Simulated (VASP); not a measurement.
# Rb4Na3Si (I-43m) in VASP: single point with PBE

Aim: the single point of Rb4Na3Si with PBE.

Program: VASP 6.6.1. These are calculated values, not measurements. Logs are shortened: lines on timing, memory, paths and dates and some standing lists are left out, and cuts for length are marked.

## Step 1: The cell of the first run

It takes space group I-43m (No. 217, cubic). The conventional cell has a = 8.258 Å, b = 8.258 Å, c = 8.258 Å, α = 90.00°, β = 90.00°, γ = 90.00°. Si (site symmetry -43m) has 4 Rb at 2.72 Å within 3.6 Å. Rb (site symmetry 3m) has 1 Si at 2.72 Å and 3 Na at 3.39 Å within 3.6 Å. Na (site symmetry -42m) has 8 Rb at 3.39 to 3.94 Å and 2 Si at 4.13 Å and 4 Na at 4.13 Å within 4.5 Å.

## Step 2: Single point, PBE

The input, INCAR:

```
SYSTEM = Rb4Na3Si
  PREC = Accurate
  ENCUT = 500
  EDIFF = 1E-6
  ISMEAR = -1
  SIGMA = 0.1
  LREAL = .FALSE.
  LASPH = .TRUE.
  NELM = 120
  ALGO = Normal
  ISIF = 2
  LWAVE = .FALSE.
  LCHARG = .TRUE.
  GGA = PE
  LELF = .TRUE.
  LVHAR = .TRUE.
  NBANDS = 40
  GGA_COMPAT = .FALSE.
```

The input, KPOINTS:

```
Automatic mesh
0
G
  6 6 6
  0 0 0
```

The input, POSCAR:

```
Rb4Na3Si
1.0
   -4.1288600000      4.1288600000      4.1288600000
    4.1288600000     -4.1288600000      4.1288600000
    4.1288600000      4.1288600000     -4.1288600000
Si Rb Na
1 4 3
Direct
    0.0000000000      0.0000000000      0.0000000000
    0.3804000000      0.3804000000      0.3804000000
    0.6196000000      0.0000000000      0.0000000000
    0.0000000000      0.0000000000      0.6196000000
    0.0000000000      0.6196000000      0.0000000000
    0.0000000000      0.5000000000      0.5000000000
    0.5000000000      0.0000000000      0.5000000000
    0.5000000000      0.5000000000      0.0000000000
```

Potentials or basis: VASP PAW PBE potentials, release 64 (Si, Rb_sv, Na_pv).

Command:

```console
cat potpaw_PBE.64/Si/POTCAR potpaw_PBE.64/Rb_sv/POTCAR potpaw_PBE.64/Na_pv/POTCAR > POTCAR
mpirun -np 1 vasp_std > vasp.out
```

OUTCAR:

```text
SYSTEM = Rb4Na3Si
   PREC = Accurate
   ENCUT = 500
   EDIFF = 1E-6
   ISMEAR = -1
   LREAL = .FALSE.
   LASPH = .TRUE.
   NELM = 120
   ISIF = 2
   GGA = PE

 ion  position               nearest neighbor table
   1  0.000  0.000  0.000-   2 2.72   3 2.72   4 2.72   5 2.72   5 4.43   4 4.43   3 4.43   2 4.43

   2  0.380  0.380  0.380-   1 2.72   6 3.39   7 3.39   8 3.39   7 3.94   8 3.94   6 3.94   3 4.36
                             4 4.36   5 4.36   5 4.36   4 4.36   3 4.36   1 4.43   4 4.44   5 4.44
   3  0.620  0.000  0.000-   1 2.72   6 3.39   7 3.39   8 3.39   7 3.94   8 3.94   6 3.94   4 4.36
                             5 4.36   2 4.36   4 4.36   5 4.36   2 4.36   1 4.43   4 4.44   5 4.44
   4  0.000  0.000  0.620-   1 2.72   8 3.39   6 3.39   7 3.39   7 3.94   6 3.94   8 3.94   3 4.36
                             5 4.36   5 4.36   3 4.36   2 4.36   2 4.36   1 4.43   3 4.44   5 4.44
   5  0.000  0.620  0.000-   1 2.72   7 3.39   6 3.39   8 3.39   6 3.94   8 3.94   7 3.94   4 4.36
                             3 4.36   4 4.36   3 4.36   2 4.36   2 4.36   1 4.43   3 4.44   4 4.44
   6  0.000  0.500  0.500-   2 3.39   4 3.39   5 3.39   3 3.39   5 3.94   4 3.94   3 3.94   2 3.94

   7  0.500  0.000  0.500-   2 3.39   3 3.39   4 3.39   5 3.39   3 3.94   2 3.94   4 3.94   5 3.94

   8  0.500  0.500  0.000-   2 3.39   3 3.39   5 3.39   4 3.39   2 3.94   3 3.94   5 3.94   4 3.94

  LATTYP: Found a body centered cubic cell.
 ALAT       =     8.2577200000

  Lattice vectors:

 A1 = (  -4.1288600000,   4.1288600000,   4.1288600000)
 A2 = (   4.1288600000,  -4.1288600000,   4.1288600000)
 A3 = (   4.1288600000,   4.1288600000,  -4.1288600000)

Analysis of symmetry for initial positions (statically):
=====================================================================
 Subroutine PRICEL returns:
 Original cell was already a primitive cell.

 Routine SETGRP: Setting up the symmetry group for a
 body centered cubic supercell.

 Subroutine GETGRP returns: Found 24 space group operations
 (whereof 24 operations were pure point group operations)
 out of a pool of 48 trial point group operations.

The static configuration has the point symmetry T_d .

Analysis of symmetry for dynamics (positions and initial velocities):
=====================================================================
 Subroutine PRICEL returns:
 Original cell was already a primitive cell.

 Routine SETGRP: Setting up the symmetry group for a
 body centered cubic supercell.

 Subroutine GETGRP returns: Found 24 space group operations
 (whereof 24 operations were pure point group operations)
 out of a pool of 48 trial point group operations.

The dynamic configuration has the point symmetry T_d .

 Subroutine INISYM returns: Found 24 space group operations
 (whereof 24 operations are pure point group operations),
 and found     1 'primitive' translations

----------------------------------------------------------------------------------------

                                     Primitive cell

  volume of cell :     281.5467

  direct lattice vectors                    reciprocal lattice vectors
    -4.128860000  4.128860000  4.128860000     0.000000000  0.121098802  0.121098802
     4.128860000 -4.128860000  4.128860000     0.121098802  0.000000000  0.121098802
     4.128860000  4.128860000 -4.128860000     0.121098802  0.121098802  0.000000000

  length of vectors
     7.151395297  7.151395297  7.151395297     0.171259568  0.171259568  0.171259568

  position of ions in fractional coordinates (direct lattice)
     0.000000000  0.000000000  0.000000000
     0.380400000  0.380400000  0.380400000
     0.619600000  0.000000000  0.000000000
     0.000000000  0.000000000  0.619600000
     0.000000000  0.619600000  0.000000000
     0.000000000  0.500000000  0.500000000
     0.500000000  0.000000000  0.500000000
     0.500000000  0.500000000  0.000000000

  ion indices of the primitive-cell ions
   primitive index   ion index
                 1           1
                 2           2
                 3           3
                 4           4
                 5           5
                 6           6
                 7           7
                 8           8

----------------------------------------------------------------------------------------

 KPOINTS: Automatic mesh

Automatic generation of k-mesh.
 Grid dimensions read from file:
 generate k-points for:    6    6    6

 Generating k-lattice:

  Cartesian coordinates                     Fractional coordinates (reciprocal lattice)
     0.000000000  0.020183134  0.020183134     0.166666667  0.000000000  0.000000000
     0.020183134  0.000000000  0.020183134     0.000000000  0.166666667  0.000000000
     0.020183134  0.020183134  0.000000000     0.000000000  0.000000000  0.166666667

  Length of vectors
     0.028543261  0.028543261  0.028543261

  Shift w.r.t. Gamma in fractional coordinates (k-lattice)
     0.000000000  0.000000000  0.000000000

 Subroutine IBZKPT returns following result:
 ===========================================

 Found     16 irreducible k-points:

 Following reciprocal coordinates:
            Coordinates               Weight
  0.000000  0.000000  0.000000      1.000000
  0.166667  0.000000  0.000000     12.000000
  0.333333  0.000000  0.000000     12.000000
  0.500000  0.000000  0.000000      6.000000
  0.166667  0.166667  0.000000     24.000000
  0.333333  0.166667  0.000000     48.000000
[... 8 lines left out ...]
  0.500000  0.500000  0.333333     12.000000
  0.500000  0.500000  0.500000      1.000000
   k-points           NKPTS =     16   k-points in BZ     NKDIM =     16   number of bands    NBANDS=     40
   number of dos      NEDOS =    301   number of ions     NIONS =      8
   total plane-waves  NPLWV = 157464
   dimension x,y,z NGX =    54 NGY =   54 NGZ =   54
   dimension x,y,z NGXF=   108 NGYF=  108 NGZF=  108
   ions per type =               1   4   3
   NGX,Y,Z   is equivalent  to a cutoff of  12.55, 12.55, 12.55 a.u.
   NGXF,Y,Z  is equivalent  to a cutoff of  25.11, 25.11, 25.11 a.u.
 SYSTEM =  Rb4Na3Si
   PREC   = accura    normal or accurate (medium, high low for compatibility)
   ISTART =      0    job   : 0-new  1-cont  2-samecut
   ICHARG =      2    charge: 1-file 2-atom 10-const
   ISPIN  =      1    spin polarized calculation?
   LNONCOLLINEAR =      F non collinear calculations
   LSORBIT =      F    spin-orbit coupling
   LASPH  =      T    aspherical Exc in radial PAW
   ENCUT  =  500.0 eV  36.75 Ry    6.06 a.u.  13.04 13.04 13.04*2*pi/ulx,y,z
   NELM   =    120;   NELMIN=  2; NELMDL= -5     # of ELM steps
   EDIFF  = 0.1E-05   stopping-criterion for ELM
   LREAL  =      F    real-space projection
   EDIFFG = 0.1E-04   stopping-criterion for IOM
   NSW    =      0    number of steps for IOM
   IBRION =     -1    ionic relax: 0-MD 1-quasi-New 2-CG
   NFREE  =      0    steps in history (QN), initial steepest desc. (CG)
   ISIF   =      2    stress and relaxation
   ISYM   =      2    0-nonsym 1-usesym 2-fastsym
   POTIM  = 0.5000    time-step for ionic-motion
   TEBEG  =    0.0;   TEEND  =   0.0 temperature during run
   PSTRESS=    0.0 pullay stress
   NELECT =      61.0000    total number of electrons
   NUPDOWN=      -1.0000    fix difference up-down
   EMIN   =  10.00;   EMAX   =-10.00  energy-range for DOS
   EFERMI =   0.00;   METHOD = LEGACY
   ISMEAR =    -1;   SIGMA  =   0.10  broadening in eV -4-tet -1-fermi 0-gaus
   EFERMI_NEDOS =   21; number of points for ismear=-14 and -15
   IALGO  =     38    algorithm
   IMIX   =      4    mixing-type and parameters
     AMIX     =   0.40;   BMIX     =  1.00
     AMIX_MAG =   1.60;   BMIX_MAG =  1.00
  volume/ion in A,a.u.               =      35.19       237.50
  Fermi-wavevector in a.u.,A,eV,Ry     =   0.983259  1.858090 13.154090  0.966798
  Thomas-Fermi vector in A             =   2.114404
   LORBIT       =      0    0 simple, 1 ext, 2 COOP (PROOUT), +10 PAW based schemes
   GGA     = PE    functional components
   LHFCALC =     F    Hartree Fock is set to
   AEXX    =    0.0000 exact exchange contribution
   IVDW    =     0    specifies the selected vdW correction
   LEPSILON=     F    determine dielectric tensor
   LRPA    =     F    only Hartree local field effects (RPA)
 non-spin polarized calculation
  energy-cutoff  :      500.00
  volume of cell :      281.55
 maximum number of plane-waves:      7171
 NGX is ok and might be reduce to    54

 number of electron      61.0000033 magnetization

 Free energy of the ion-electron system (eV)
  ---------------------------------------------------
  ext. energy  EPLUGINS =         0.00000000
  ---------------------------------------------------
  free energy    TOTEN  =        -7.31603254 eV

  energy without entropy =       -7.07184314  energy(sigma->0) =       -7.19393784

 E-fermi :   1.7627     XC(G=0):  -7.5564

 val. band max:        1.7389516106   @ k =   0.3333   0.1667   0.0000
 cond. band min:       1.7685374074   @ k =   0.3333   0.1667   0.1667
 fundamental gap:      0.0295857968
 Fermi energy:         1.7627380348

 k-point     1 :       0.0000    0.0000    0.0000
  band No.  band energies     occupation
      1     -26.0777      2.00000
      2     -26.0445      2.00000
      3     -26.0445      2.00000
      4     -26.0445      2.00000
      5     -23.5278      2.00000
      6     -23.5278      2.00000
[... 32 lines left out ...]
     39       4.7739      0.00000
     40       4.7748      0.00000

 k-point     2 :       0.1667    0.0000    0.0000
  band No.  band energies     occupation
      1     -26.0754      2.00000
      2     -26.0460      2.00000
      3     -26.0454      2.00000
      4     -26.0445      2.00000
      5     -23.5279      2.00000
      6     -23.5278      2.00000
[... 32 lines left out ...]
     39       4.5801      0.00000
     40       4.6318      0.00000

 k-point     3 :       0.3333    0.0000    0.0000
  band No.  band energies     occupation
      1     -26.0695      2.00000
      2     -26.0506      2.00000
      3     -26.0471      2.00000
      4     -26.0444      2.00000
      5     -23.5281      2.00000
      6     -23.5277      2.00000
[... 32 lines left out ...]
     39       4.6104      0.00000
     40       4.7424      0.00000

 k-point     4 :       0.5000    0.0000    0.0000
  band No.  band energies     occupation
      1     -26.0645      2.00000
      2     -26.0549      2.00000
      3     -26.0479      2.00000
      4     -26.0444      2.00000
      5     -23.5282      2.00000
      6     -23.5276      2.00000
[... 32 lines left out ...]
     39       4.6310      0.00000
     40       4.8883      0.00000
[... 428 lines left out ...]
     39       4.7859      0.00000
     40       5.3263      0.00000

 k-point    15 :       0.5000    0.5000    0.3333
  band No.  band energies     occupation
      1     -26.0584      2.00000
      2     -26.0553      2.00000
      3     -26.0540      2.00000
      4     -26.0447      2.00000
      5     -23.5276      2.00000
      6     -23.5275      2.00000
[... 32 lines left out ...]
     39       5.3094      0.00000
     40       5.4070      0.00000

 k-point    16 :       0.5000    0.5000    0.5000
  band No.  band energies     occupation
      1     -26.0554      2.00000
      2     -26.0554      2.00000
      3     -26.0554      2.00000
      4     -26.0463      2.00000
      5     -23.5275      2.00000
      6     -23.5275      2.00000
[... 32 lines left out ...]
     39       5.5568      0.00000
     40       5.5568      0.00000

------------------------ aborting loop because EDIFF is reached ----------------------------------------

  FORCE on cell =-STRESS in cart. coord.  units (eV):
  Direction    XX          YY          ZZ          XY          YZ          ZX
  --------------------------------------------------------------------------------------
  -------------------------------------------------------------------------------------
  Total       14.1696633     14.1696633     14.1696633      0.0000000      0.0000000      0.0000000
  in kB       80.6342686     80.6342686     80.6342686      0.0000000      0.0000000      0.0000000
  external PRESSURE =      80.6342686 kB  Pullay stress =       0.0000000 kB

 VOLUME and BASIS-vectors are now :
 -----------------------------------------------------------------------------
  energy-cutoff  :      500.00
  volume of cell :      281.55
      direct lattice vectors                 reciprocal lattice vectors
    -4.128860000  4.128860000  4.128860000     0.000000000  0.121098802  0.121098802
     4.128860000 -4.128860000  4.128860000     0.121098802  0.000000000  0.121098802
     4.128860000  4.128860000 -4.128860000     0.121098802  0.121098802  0.000000000

 POSITION                                       TOTAL-FORCE (eV/Angst)
 -----------------------------------------------------------------------------------
      0.00000      0.00000      0.00000         0.000000      0.000000      0.000000
      1.57062      1.57062      1.57062         1.298274      1.298274      1.298274
     -2.55824      2.55824      2.55824         1.298274     -1.298274     -1.298274
      2.55824      2.55824     -2.55824        -1.298274     -1.298274      1.298274
      2.55824     -2.55824      2.55824        -1.298274      1.298274     -1.298274
      4.12886      0.00000      0.00000         0.000000      0.000000     -0.000000
      0.00000      4.12886      0.00000         0.000000      0.000000      0.000000
      0.00000      0.00000      4.12886         0.000000      0.000000     -0.000000
 -----------------------------------------------------------------------------------
    total drift:                               -0.000000     -0.000000     -0.000000

  FREE ENERGIE OF THE ION-ELECTRON SYSTEM (eV)
  ---------------------------------------------------
  free  energy   TOTEN  =        -7.3160325354 eV

  energy  without entropy=       -7.0718431411  energy(sigma->0) =       -7.19393784
```

It took 3.8 min on 1 thread of Intel Xeon (Emerald Rapids), shared host; peak memory 0.48 GiB.

Results:

```yaml
Free_energy: -7.3160 eV
Pressure: 8.1 GPa
Largest_force: 2.249 eV/Å
Band_gap_on_the_k_mesh: zero (an odd number of electrons rules out a gap without spin polarisation)
```

Forces on the atoms (eV/Å):
```
Si   0.000  0.000  0.000
Rb   1.298  1.298  1.298
Rb   1.298 -1.298 -1.298
Rb  -1.298 -1.298  1.298
Rb  -1.298  1.298 -1.298
Na   0.000  0.000  0.000
Na   0.000  0.000  0.000
Na   0.000  0.000  0.000
```

Levels at points of the mesh, in eV from the Fermi level:
| k point | band 28 | band 29 | band 30 | band 31 | band 32 | band 33 | band 34 | band 35 |
| --- | --- | --- | --- | --- | --- | --- | --- | --- |
| (0.00, 0.00, 0.00) | 0.06 | 0.06 | 0.06 | 0.21 | 0.21 | 1.41 | 1.41 | 1.41 |
| (0.50, 0.00, 0.00) | -1.08 | -0.40 | -0.39 | -0.10 | 0.47 | 0.81 | 1.72 | 1.88 |
| (0.50, 0.50, 0.50) | -1.25 | -1.25 | -0.41 | -0.41 | 0.73 | 0.73 | 0.73 | 1.34 |

Caveat: the cell stands under pressure; forces of over 1 eV/Å act on the atoms, so gaps and moduli don't describe the material at rest.

The gap in the log of VASP goes by the Fermi energy; the results here count the filled bands.